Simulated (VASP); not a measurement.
# Ba2TiO4 (F-43m) in VASP: further runs

Ba2TiO4 is run at these levels: PBE; tasks: single point, relaxation of cell and atoms.

Program: VASP 6.6.1. These are calculated values, not measurements. Logs are shortened: lines on timing, memory, paths and dates and some standing lists are left out, and cuts for length are marked.

### 1 The cell of the first run

Symmetry: F-43m, No. 216, cubic system. Conventional cell: a = 7.843 Å, b = 7.843 Å, c = 7.843 Å, α = 90.00°, β = 90.00°, γ = 90.00°. Within 4.4 Å of Ba (site symmetry -43m) lie 12 O at 3.32 Å and 4 Ba at 3.40 Å and 4 Ti at 3.40 Å. Within 2.7 Å of Ba (site symmetry -43m) lie 4 O at 2.01 Å. Within 4.2 Å of Ti (site symmetry -43m) lie 12 O at 3.21 Å and 10 Ba at 3.40 to 3.92 Å. O (site symmetry 3m) has 1 Ba at 2.01 Å and 3 O at 2.26 Å within 2.7 Å.

The cell was generated, and may not be a known phase.

### 2 Single point, PBE, collinear spin

INCAR reads:

```
SYSTEM = Ba2TiO4
PREC = Accurate
ENCUT = 600
EDIFF = 1E-6
ISMEAR = 0
SIGMA = 0.1
LREAL = .False.
LASPH = .True.
NELM = 200
ALGO = Normal
ISIF = 2
LWAVE = .False.
LCHARG = .False.
ISPIN = 2
MAGMOM = 0 0 1 0 0 0 0
LORBIT = 11
LMAXMIX = 4
GGA = PE
NBANDS = 41
GGA_COMPAT = .False.
```

KPOINTS reads:

```
regular mesh
0
Gamma
  4 4 4
  0 0 0
```

POSCAR reads:

```
Ba2TiO4
1.0
    0.0000000000      3.9217415200      3.9217415200
    3.9217415200      0.0000000000      3.9217415200
    3.9217415200      3.9217415200      0.0000000000
Ba Ti O
2 1 4
Direct
    0.5000000000      0.5000000000      0.5000000000
    0.2500000000      0.2500000000      0.2500000000
    0.7500000000      0.7500000000      0.7500000000
    0.1017994300      0.1017994300      0.1017994300
    0.1017994300      0.1017994300      0.6946017000
    0.1017994300      0.6946017000      0.1017994300
    0.6946017000      0.1017994300      0.1017994300
```

Potentials or basis: VASP PAW PBE potentials, release 64 (Ba_sv, Ti_sv, O).

Started as:

```bash
cat potpaw_PBE.64/Ba_sv/POTCAR potpaw_PBE.64/Ti_sv/POTCAR potpaw_PBE.64/O/POTCAR > POTCAR
mpirun -np 1 vasp_std > vasp.out
```

OUTCAR:

```text
SYSTEM = Ba2TiO4
   PREC = Accurate
   ENCUT = 600
   EDIFF = 1E-6
   ISMEAR = 0
   LREAL = .False.
   LASPH = .True.
   NELM = 200
   ISIF = 2
   ISPIN = 2
   LORBIT = 11
   GGA = PE

 ion  position               nearest neighbor table
   1  0.500  0.500  0.500-   5 3.32   6 3.32   5 3.32   7 3.32   6 3.32   7 3.32   4 3.32   4 3.32
                             4 3.32   5 3.32   6 3.32   7 3.32   3 3.40   2 3.40   2 3.40   2 3.40
   2  0.250  0.250  0.250-   5 2.01   6 2.01   7 2.01   4 2.01   1 3.40   1 3.40   1 3.40   1 3.40

   3  0.750  0.750  0.750-   1 3.40   1 3.40   1 3.40   1 3.40
   4  0.102  0.102  0.102-   2 2.01   1 3.32   1 3.32   1 3.32
   5  0.102  0.102  0.695-   2 2.01   1 3.32   1 3.32   1 3.32
   6  0.102  0.695  0.102-   2 2.01   1 3.32   1 3.32   1 3.32
   7  0.695  0.102  0.102-   2 2.01   1 3.32   1 3.32   1 3.32

  LATTYP: Found a face centered cubic cell.
 ALAT       =     7.8434830400

  Lattice vectors:

 A1 = (   0.0000000000,   3.9217415200,   3.9217415200)
 A2 = (   3.9217415200,   0.0000000000,   3.9217415200)
 A3 = (   3.9217415200,   3.9217415200,   0.0000000000)

Analysis of symmetry for initial positions (statically):
=====================================================================
 Subroutine PRICEL returns:
 Original cell was already a primitive cell.

 Routine SETGRP: Setting up the symmetry group for a
 face centered cubic supercell.

 Subroutine GETGRP returns: Found 24 space group operations
 (whereof 24 operations were pure point group operations)
 out of a pool of 48 trial point group operations.

The static configuration has the point symmetry T_d .

Analysis of symmetry for dynamics (positions and initial velocities):
=====================================================================
 Subroutine PRICEL returns:
 Original cell was already a primitive cell.

 Routine SETGRP: Setting up the symmetry group for a
 face centered cubic supercell.

 Subroutine GETGRP returns: Found 24 space group operations
 (whereof 24 operations were pure point group operations)
 out of a pool of 48 trial point group operations.

The dynamic configuration has the point symmetry T_d .

Analysis of structural, dynamic, and magnetic symmetry:
=====================================================================
 Subroutine PRICEL returns:
 Original cell was already a primitive cell.

 Routine SETGRP: Setting up the symmetry group for a
 face centered cubic supercell.

 Subroutine GETGRP returns: Found 24 space group operations
 (whereof 24 operations were pure point group operations)
 out of a pool of 48 trial point group operations.

The overall configuration has the point symmetry T_d .

 Subroutine INISYM returns: Found 24 space group operations
 (whereof 24 operations are pure point group operations),
 and found     1 'primitive' translations

----------------------------------------------------------------------------------------

                                     Primitive cell

  volume of cell :     120.6332

  direct lattice vectors                    reciprocal lattice vectors
     0.000000000  3.921741520  3.921741520    -0.127494379  0.127494379  0.127494379
     3.921741520  0.000000000  3.921741520     0.127494379 -0.127494379  0.127494379
     3.921741520  3.921741520  0.000000000     0.127494379  0.127494379 -0.127494379

  length of vectors
     5.546180046  5.546180046  5.546180046     0.220826742  0.220826742  0.220826742

  position of ions in fractional coordinates (direct lattice)
     0.500000000  0.500000000  0.500000000
     0.250000000  0.250000000  0.250000000
     0.750000000  0.750000000  0.750000000
     0.101799430  0.101799430  0.101799430
     0.101799430  0.101799430  0.694601700
     0.101799430  0.694601700  0.101799430
     0.694601700  0.101799430  0.101799430

  ion indices of the primitive-cell ions
   primitive index   ion index
                 1           1
                 2           2
                 3           3
                 4           4
                 5           5
                 6           6
                 7           7

----------------------------------------------------------------------------------------

 KPOINTS: regular mesh

Automatic generation of k-mesh.
 Grid dimensions read from file:
[... 35 lines left out ...]
   ions per type =               2   1   4
   NGX,Y,Z   is equivalent  to a cutoff of  14.39, 14.39, 14.39 a.u.
   NGXF,Y,Z  is equivalent  to a cutoff of  28.78, 28.78, 28.78 a.u.
 SYSTEM =  Ba2TiO4
   PREC   = accura    normal or accurate (medium, high low for compatibility)
   ISTART =      0    job   : 0-new  1-cont  2-samecut
   ICHARG =      2    charge: 1-file 2-atom 10-const
   ISPIN  =      2    spin polarized calculation?
   LNONCOLLINEAR =      F non collinear calculations
   LSORBIT =      F    spin-orbit coupling
   LASPH  =      T    aspherical Exc in radial PAW
   ENCUT  =  600.0 eV  44.10 Ry    6.64 a.u.  11.08 11.08 11.08*2*pi/ulx,y,z
   NELM   =    200;   NELMIN=  2; NELMDL= -5     # of ELM steps
   EDIFF  = 0.1E-05   stopping-criterion for ELM
   LREAL  =      F    real-space projection
   EDIFFG = 0.1E-04   stopping-criterion for IOM
   NSW    =      0    number of steps for IOM
   IBRION =     -1    ionic relax: 0-MD 1-quasi-New 2-CG
   NFREE  =      0    steps in history (QN), initial steepest desc. (CG)
   ISIF   =      2    stress and relaxation
   ISYM   =      2    0-nonsym 1-usesym 2-fastsym
   POTIM  = 0.5000    time-step for ionic-motion
   TEBEG  =    0.0;   TEEND  =   0.0 temperature during run
   PSTRESS=    0.0 pullay stress
   NELECT =      56.0000    total number of electrons
   NUPDOWN=      -1.0000    fix difference up-down
   EMIN   =  10.00;   EMAX   =-10.00  energy-range for DOS
   EFERMI =   0.00;   METHOD = LEGACY
   ISMEAR =     0;   SIGMA  =   0.10  broadening in eV -4-tet -1-fermi 0-gaus
   EFERMI_NEDOS =   21; number of points for ismear=-14 and -15
   IALGO  =     38    algorithm
   IMIX   =      4    mixing-type and parameters
     AMIX     =   0.40;   BMIX     =  1.00
     AMIX_MAG =   1.60;   BMIX_MAG =  1.00
  volume/ion in A,a.u.               =      17.23       116.30
  Fermi-wavevector in a.u.,A,eV,Ry     =   1.267599  2.395415 21.861938  1.606807
  Thomas-Fermi vector in A             =   2.400738
   LORBIT       =     11    0 simple, 1 ext, 2 COOP (PROOUT), +10 PAW based schemes
   GGA     = PE    functional components
   LHFCALC =     F    Hartree Fock is set to
   AEXX    =    0.0000 exact exchange contribution
   IVDW    =     0    specifies the selected vdW correction
   LEPSILON=     F    determine dielectric tensor
   LRPA    =     F    only Hartree local field effects (RPA)
 spin polarized calculation
 Gauss-broadening in eV      SIGMA  =   0.10
  energy-cutoff  :      600.00
  volume of cell :      120.63
 maximum number of plane-waves:      4056
 NGX is ok and might be reduce to    48
   NGX = 23   NGY = 23   NGZ = 23

 number of electron      56.0000005 magnetization       0.0172121

 number of electron      56.0000005 magnetization      -0.0004073

 Free energy of the ion-electron system (eV)
  ---------------------------------------------------
  ext. energy  EPLUGINS =         0.00000000
  ---------------------------------------------------
  free energy    TOTEN  =       -25.39870539 eV

  energy without entropy =      -25.28300165  energy(sigma->0) =      -25.34085352

 E-fermi :   3.9877     XC(G=0): -10.1061

 val. band max:        3.9864215319   @ k =   0.2500   0.2500   0.0000
 cond. band min:       3.9894222815   @ k =  -0.2500   0.5000   0.2500
 fundamental gap:      0.0030007497
 Fermi energy:         3.9876964575

 spin component 1

 k-point     1 :       0.0000    0.0000    0.0000
  band No.  band energies     occupation
      1     -53.8885      1.00000
      2     -30.1804      1.00000
      3     -30.1804      1.00000
      4     -30.1804      1.00000
      5     -24.5885      1.00000
      6     -22.6389      1.00000
[... 333 lines left out ...]
     39       8.4856      0.00000
     40       9.1260      0.00000
 Fermi energy:         3.9876964575

 spin component 2

 k-point     1 :       0.0000    0.0000    0.0000
  band No.  band energies     occupation
      1     -53.8883      1.00000
      2     -30.1802      1.00000
      3     -30.1802      1.00000
      4     -30.1802      1.00000
      5     -24.5886      1.00000
      6     -22.6390      1.00000
[... 333 lines left out ...]
     39       8.4856      0.00000
     40       9.1261      0.00000
 [bands above 40 left out]

------------------------ aborting loop because EDIFF is reached ----------------------------------------

  FORCE on cell =-STRESS in cart. coord.  units (eV):
  Direction    XX          YY          ZZ          XY          YZ          ZX
  --------------------------------------------------------------------------------------
  -------------------------------------------------------------------------------------
  Total       16.6192195     16.6192195     16.6192195      0.0000000      0.0000000      0.0000000
  in kB      220.7264157    220.7264157    220.7264157      0.0000000      0.0000000      0.0000000
  external PRESSURE =     220.7264157 kB  Pullay stress =       0.0000000 kB

 VOLUME and BASIS-vectors are now :
 -----------------------------------------------------------------------------
  energy-cutoff  :      600.00
  volume of cell :      120.63
      direct lattice vectors                 reciprocal lattice vectors
     0.000000000  3.921741520  3.921741520    -0.127494379  0.127494379  0.127494379
     3.921741520  0.000000000  3.921741520     0.127494379 -0.127494379  0.127494379
     3.921741520  3.921741520  0.000000000     0.127494379  0.127494379 -0.127494379

 POSITION                                       TOTAL-FORCE (eV/Angst)
 -----------------------------------------------------------------------------------
      3.92174      3.92174      3.92174         0.000000      0.000000      0.000000
      1.96087      1.96087      1.96087         0.000000      0.000000      0.000000
      5.88261      5.88261      5.88261         0.000000      0.000000      0.000000
      0.79846      0.79846      0.79846        -2.143001     -2.143001     -2.143001
      3.12328      3.12328      0.79846         2.143001      2.143001     -2.143001
      3.12328      0.79846      3.12328         2.143001     -2.143001      2.143001
      0.79846      3.12328      3.12328        -2.143001      2.143001      2.143001
 -----------------------------------------------------------------------------------
    total drift:                                0.000098      0.000098      0.000098

  FREE ENERGIE OF THE ION-ELECTRON SYSTEM (eV)
  ---------------------------------------------------
  free  energy   TOTEN  =       -25.3987053871 eV

  energy  without entropy=      -25.2830016470  energy(sigma->0) =      -25.34085352

 total charge

# of ion       s       p       d       tot
------------------------------------------
    1        2.006   5.559   0.421   7.986
    2        2.143   5.383   1.733   9.259
    3        2.150   5.956   1.937  10.043
    4        1.624   3.242   0.000   4.865
    5        1.624   3.242   0.000   4.865
    6        1.624   3.242   0.000   4.865
    7        1.624   3.242   0.000   4.865
--------------------------------------------------
tot         12.794  29.865   4.091  46.749

 magnetization (x)

# of ion       s       p       d       tot
------------------------------------------
    1        0.000   0.000  -0.000  -0.000
    2       -0.000  -0.000  -0.000  -0.000
    3       -0.000  -0.000   0.000   0.000
    4       -0.000  -0.000   0.000  -0.000
    5       -0.000  -0.000   0.000  -0.000
    6       -0.000  -0.000   0.000  -0.000
    7       -0.000  -0.000   0.000  -0.000
--------------------------------------------------
tot         -0.000  -0.001   0.000  -0.001
```

It took 5.4 min on 1 thread of Oxide Virtual Turin-like, shared host; peak memory 0.42 GiB.

What came out:

```yaml
Free_energy: -25.3987 eV
Pressure: 22.1 GPa
Largest_force: 3.712 eV/Å
Band_gap_on_the_k_mesh: zero (filled and empty bands overlap)
Net_moment: 0.00 μB per cell
Valence_electrons_inside_the_program's_atomic_spheres: Ba 7.99, 9.26; Ti 10.04; O 4.87
```

Forces on the atoms (eV/Å):
```
Ba   0.000  0.000  0.000
Ba   0.000  0.000  0.000
Ti   0.000  0.000  0.000
O   -2.143 -2.143 -2.143
O    2.143  2.143 -2.143
O    2.143 -2.143  2.143
O   -2.143  2.143  2.143
```

Caveat: the cell stands under pressure; spin-orbit coupling is left out, which moves the levels of the heavy elements; forces of over 1 eV/Å act on the atoms, so gaps and moduli don't describe the material at rest.

(Part 1 of 2 ends here.)
